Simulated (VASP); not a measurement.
A run of VASP 6.6.1 is set up as follows.

Contents of INCAR:

```
SYSTEM = Al4B3Sb
PREC     = Accurate       ! precision mode
ENCUT    = 500            ! plane-wave cutoff, eV
EDIFF    = 1E-7           ! SCF threshold, eV
ISMEAR   = 0              ! smearing method
SIGMA    = 0.2            ! smearing width, eV
LREAL    = .FALSE.        ! projectors in reciprocal space
LASPH    = .TRUE.         ! aspherical terms in the spheres
NELM     = 120            ! most SCF steps
ALGO     = Normal         ! electronic algorithm
ISIF     = 3              ! what is computed and relaxed
LWAVE    = .FALSE.        ! write WAVECAR
LCHARG   = .FALSE.        ! write CHGCAR
GGA      = PE             ! functional
IBRION   = 2              ! ionic algorithm
NSW      = 36             ! ionic steps
EDIFFG   = -0.08          ! ionic threshold
GGA_COMPAT= .FALSE.      
NELMIN   = 4
```

File KPOINTS:

```
Automatic mesh
0
G
  5 5 2
  0 0 0
```

POSCAR

```
Al4B3Sb
1.0
    3.5425185900      0.0000000000      0.0000000000
   -1.7712592900      3.0679110900      0.0000000000
    0.0000000000      0.0000000000     10.2045375000
Al B Sb
4 3 1
Direct
    0.0000000000      0.0000000000      0.1150030000
    0.0000000000      0.0000000000      0.6256560100
    0.0000000000      0.0000000000      0.3743439900
    0.0000000000      0.0000000000      0.8849970000
    0.6666666700      0.3333333300      0.5000000000
    0.3333333300      0.6666666700      0.2478890000
    0.3333333300      0.6666666700      0.7521110000
    0.6666666700      0.3333333300      0.0000000000
```

Potentials or basis: VASP PAW PBE potentials, release 64 (Al, B, Sb).

The run is started by

```bash
$ cat potpaw_PBE.64/Al/POTCAR potpaw_PBE.64/B/POTCAR potpaw_PBE.64/Sb/POTCAR > POTCAR
$ mpirun -np 1 vasp_std > vasp.out
```

(1) What does it give for the relaxed volume?

(2) Estimate the relaxed cell.

(3) Predict the space group after relaxing (to 0.1 Å).

Answers

(1) 14.12 Å³/atom.

(2) a = 3.142 Å, b = 3.142 Å, c = 13.212 Å, α = 90.00°, β = 90.00°, γ = 120.00°.

(3) P-6m2 (No. 187).

Caveat: the k points lie up to 0.46 Å⁻¹ apart in the final cell, too coarse for converged energies and pressures of a metal; a cell axis changed by over 15 % at a fixed basis, so the end point is rough.

Run time: the PBE cell relaxation behind this (8 atoms in its input) took 6 min of wall time on one MPI rank of Intel Xeon (Emerald Rapids). The host was shared with other jobs, which can slow a run.
